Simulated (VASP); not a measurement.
# Mn (P6_3/mmc) in VASP: notebook, part 2 of 2

VASP 6.6.1. Earlier steps stand in the parts before.

### Step 3. Single point, PBE (9.43 Å³/atom)

This run uses another cell than the first one, of 9.43 Å³/atom.

Contents of INCAR:

```
PREC = Accurate ; ENCUT = 520
EDIFF = 1E-6 ; ISMEAR = -1
SIGMA = 0.1 ; LREAL = False
LASPH = True ; NELM = 80
ALGO = Normal ; ISIF = 2
LWAVE = False ; LCHARG = True
GGA = PE ; LELF = True
LVHAR = True ; NBANDS = 34
```

Contents of KPOINTS:

```
regular mesh
0
Gamma
  16 16 5
```

Contents of POSCAR:

```
Mn
1.0
    2.3812517118      0.0000000000      0.0000000000
   -1.1906258559      2.0622244753      0.0000000000
    0.0000000000      0.0000000000      7.6837288453
Mn
4
Direct
    1.0000000000      1.0000000000      0.0000000000
    1.0000000000      1.0000000000      0.5000000000
    0.3333333333      0.6666666667      0.2500000000
    0.6666666667      0.3333333333      0.7500000000
```

Potentials or basis: VASP PAW PBE potentials, release 64 (Mn_pv).

Run with:

```sh
cat potpaw_PBE.64/Mn_pv/POTCAR > POTCAR
mpirun -np 1 vasp_std > vasp.out
```

OUTCAR:

```text
PREC = Accurate
   ENCUT = 520
   EDIFF = 1E-6
   ISMEAR = -1
   LREAL = False
   LASPH = True
   NELM = 80
   ISIF = 2
   GGA = PE

 ion  position               nearest neighbor table
   1  0.000  0.000  0.000-   3 2.36   4 2.36   4 2.36   3 2.36   4 2.36   3 2.36
   2  0.000  0.000  0.500-   3 2.36   4 2.36   4 2.36   3 2.36   4 2.36   3 2.36
   3  0.333  0.667  0.250-   1 2.36   2 2.36   1 2.36   2 2.36   1 2.36   2 2.36
   4  0.667  0.333  0.750-   1 2.36   2 2.36   1 2.36   2 2.36   1 2.36   2 2.36

  LATTYP: Found a hexagonal cell.
 ALAT       =     2.3812517118
 C/A-ratio  =     3.2267604501

  Lattice vectors:

 A1 = (   2.3812517118,   0.0000000000,   0.0000000000)
 A2 = (  -1.1906258559,   2.0622244753,   0.0000000000)
 A3 = (   0.0000000000,   0.0000000000,   7.6837288453)

Analysis of symmetry for initial positions (statically):
=====================================================================
 Subroutine PRICEL returns:
 Original cell was already a primitive cell.

 Routine SETGRP: Setting up the symmetry group for a
 hexagonal supercell.

 Subroutine GETGRP returns: Found 24 space group operations
[... 170 lines left out ...]

 E-fermi :  12.4058     XC(G=0): -14.8253

 val. band max:       12.4034414132   @ k =   0.3125   0.2500   0.0000
 cond. band min:      12.4182469626   @ k =   0.1875   0.0625   0.4000
 fundamental gap:      0.0148055495
 Fermi energy:        12.4057694219

 k-point     1 :       0.0000    0.0000    0.0000
  band No.  band energies     occupation
      1     -36.2293      2.00000
      2     -35.6896      2.00000
      3     -35.6090      2.00000
      4     -35.2086      2.00000
      5     -35.2086      2.00000
      6     -35.1327      2.00000
[... 877 lines left out ...]
     33      15.5588      0.00000
     34      16.3902      0.00000

 [... further k-points ...]

------------------------ aborting loop because EDIFF is reached ----------------------------------------

  FORCE on cell =-STRESS in cart. coord.  units (eV):
  Direction    XX          YY          ZZ          XY          YZ          ZX
  --------------------------------------------------------------------------------------
  -------------------------------------------------------------------------------------
  Total       11.1645178     11.1645178     11.1043062     -0.0000000      0.0000000      0.0000000
  in kB      474.0643315    474.0643316    471.5076449     -0.0000000      0.0000000      0.0000000
  external PRESSURE =     473.2121027 kB  Pullay stress =       0.0000000 kB

 VOLUME and BASIS-vectors are now :
 -----------------------------------------------------------------------------
  energy-cutoff  :      520.00
  volume of cell :       37.73
      direct lattice vectors                 reciprocal lattice vectors
     2.381251712  0.000000000  0.000000000     0.419947205  0.242456632  0.000000000
    -1.190625856  2.062224475  0.000000000     0.000000000  0.484913263  0.000000000
     0.000000000  0.000000000  7.683728845     0.000000000  0.000000000  0.130145144

 POSITION                                       TOTAL-FORCE (eV/Angst)
 -----------------------------------------------------------------------------------
      0.00000      0.00000      0.00000        -0.000000      0.000000      0.000000
      0.00000      0.00000      3.84186        -0.000000      0.000000      0.000000
     -0.00000      1.37482      1.92093         0.000000      0.000000      0.000000
      1.19063      0.68741      5.76280        -0.000000      0.000000     -0.000000
 -----------------------------------------------------------------------------------
    total drift:                                0.000000     -0.000000      0.000000

  FREE ENERGIE OF THE ION-ELECTRON SYSTEM (eV)
  ---------------------------------------------------
  free  energy   TOTEN  =       -35.1866775307 eV

  energy  without entropy=      -35.0409562720  energy(sigma->0) =      -35.11381690
```

OSZICAR:

```text
N       E                     dE             d eps       ncg     rms          rms(c)
DAV:   1     0.617622614388E+03    0.61762E+03   -0.29310E+04  6504   0.221E+03
DAV:   2    -0.263742085792E+00   -0.61789E+03   -0.59755E+03  6128   0.589E+02
DAV:   3    -0.400194603418E+02   -0.39756E+02   -0.37952E+02  6578   0.166E+02
DAV:   4    -0.410967060650E+02   -0.10772E+01   -0.10597E+01  6926   0.277E+01
DAV:   5    -0.411176636671E+02   -0.20958E-01   -0.20939E-01  6702   0.402E+00    0.304E+01
DAV:   6    -0.353094854369E+02    0.58082E+01   -0.35948E+01  6366   0.551E+01    0.228E+00
DAV:   7    -0.352667665283E+02    0.42719E-01   -0.81446E-01  6752   0.103E+01    0.318E+00
DAV:   8    -0.352382089071E+02    0.28558E-01   -0.37653E-01  7356   0.845E+00    0.220E+00
DAV:   9    -0.351870998306E+02    0.51109E-01   -0.72332E-02  7162   0.357E+00    0.214E-01
DAV:  10    -0.351867357044E+02    0.36413E-03   -0.84597E-03  6640   0.824E-01    0.984E-02
DAV:  11    -0.351867287988E+02    0.69056E-05   -0.29766E-04  6320   0.185E-01    0.496E-02
DAV:  12    -0.351866724233E+02    0.56375E-04   -0.50261E-05  6380   0.845E-02    0.142E-02
DAV:  13    -0.351866795024E+02   -0.70790E-05   -0.55104E-06  6178   0.267E-02    0.516E-03
DAV:  14    -0.351866773330E+02    0.21694E-05   -0.83210E-07  3092   0.108E-02    0.646E-04
DAV:  15    -0.351866775307E+02   -0.19769E-06   -0.96464E-08  3096   0.293E-03
   1 F= -.35186678E+02 E0= -.35113817E+02  d E =-.145721E+00
```

It took 57 s on 1 thread of AMD EPYC 9R45 (Zen 5), shared host; peak memory 0.18 GiB.

What came out:

| Item | Value |
| --- | --- |
| Free energy | -35.1867 eV |
| Pressure | 47.3 GPa |
| Band gap on the k mesh | zero (bands 26 and 27 overlap by 2.68 eV) |

Caveat: the cell stands under pressure; the run has no spin polarisation. Spin polarisation is off, so any magnetic state and its effect on volume and gap are missing.
